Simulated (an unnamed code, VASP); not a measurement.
**Fe in VASP and in the unnamed code**

INCAR

```
SYSTEM = Fe
ALGO = Normal ; DIPOL = 0.5 0.5 0.500
EDIFF = 1E-6 ; EDIFFG = -0.01
ENCUT = 520 ; GGA = PS
IBRION = 2 ; IDIPOL = 3
ISIF = 2 ; ISMEAR = -1
ISPIN = 2 ; KPAR = 2
LASPH = .True. ; LCHARG = .False.
LDIPOL = .True. ; LMAXMIX = 4
LORBIT = 11 ; LREAL = .False.
LWAVE = .False. ; MAGMOM = 2.5 2.5 2.5
NELM = 150 ; NSW = 60
PREC = Accurate ; SIGMA = 0.08
```

File KPOINTS:

```
k-points
0
Gamma
  11 11 1
  0 0 0
```

Contents of POSCAR:

```
Fe
1.0
    3.9430112925      0.0000000000      0.0000000000
   -1.9715056462      3.4147479467      0.0000000000
    0.0000000000      0.0000000000     14.6097000000
Fe
3
Direct
    0.1666666665      0.3333333335      0.4449089434
    0.5000000005      0.9999999995      0.4999999998
    0.8333333335      0.6666666665      0.5550910566
```

Input for the unnamed code:

```yaml
crystal:
  lattice:
    - [3.9430112925, 0.0, 0.0]
    - [-1.9715056462, 3.4147479467, 0.0]
    - [0.0, 0.0, 14.6097]
  atoms:
    - { symbol: Fe, position: [0.1666666665, 0.3333333335, 0.4449089434], spin: 2.5 }
    - { symbol: Fe, position: [0.5000000005, 0.9999999995, 0.4999999998], spin: 2.5 }
    - { symbol: Fe, position: [0.8333333335, 0.6666666665, 0.5550910566], spin: 2.5 }
magnetization:
  spin_polarized: true
kpoints:
  mp_grid: { grid: [11, 11, 1] }
scf:
  occupations: { method: fermi_dirac, width: 0.08 }
hamiltonian:
  xc: pbesol
  pseudopotentials: { kind: paw }
output:
  forces: true
  stress: true
  eigenvalues: true
relax:
  f_tol: 0.01
  max_steps: 40
efield:
  axis: 3
  amplitude: 0
  dipole_correction: true
```

Alike in both runs: task relaxation of the atoms; functional PBEsol; k mesh 11 × 11 × 1; occupations fermi-dirac, width 0.08 eV; collinear spin.

|  | VASP | unnamed code |
| --- | --- | --- |
| version | VASP 6.6.1 | unnamed code |
| potentials or method | VASP PAW PBE potentials, release 64 (Fe) | PAW with the unnamed code's default frozen-core files, scalar-relativistic |
| plane-wave cutoff (eV) | 520 | 420 |
| valence electrons in the cell | 24 | 48 |

```tsv
	VASP	unnamed code	unnamed code less VASP
net moment per atom (μB)	2.43	2.42	-0.013
size of the moment on the site where the two differ most (μB)	2.11	2.05	-0.057
```

VASP's potentials were made for PBE, not for PBEsol. Site moments also hang on the region over which each program counts them. VASP's potentials hold 24 valence electrons a cell and the unnamed code's 48, so a difference there can come from the potentials and not from the codes. The unnamed code's warnings: stress scf threshold loose.

Run times:

- unnamed code: 83 s of wall time on 2 threads of an Arm Neoverse V1, started by `dft run input.yaml --threads 2 --pin off --max-ram 4096MiB --backend cpu --events-out ev --progress --plain --runs-dir out`.

Each run was timed once on a shared host, so it is rough. The unnamed code's time covers its whole relaxation, of 6 steps. The unnamed code was a development build.
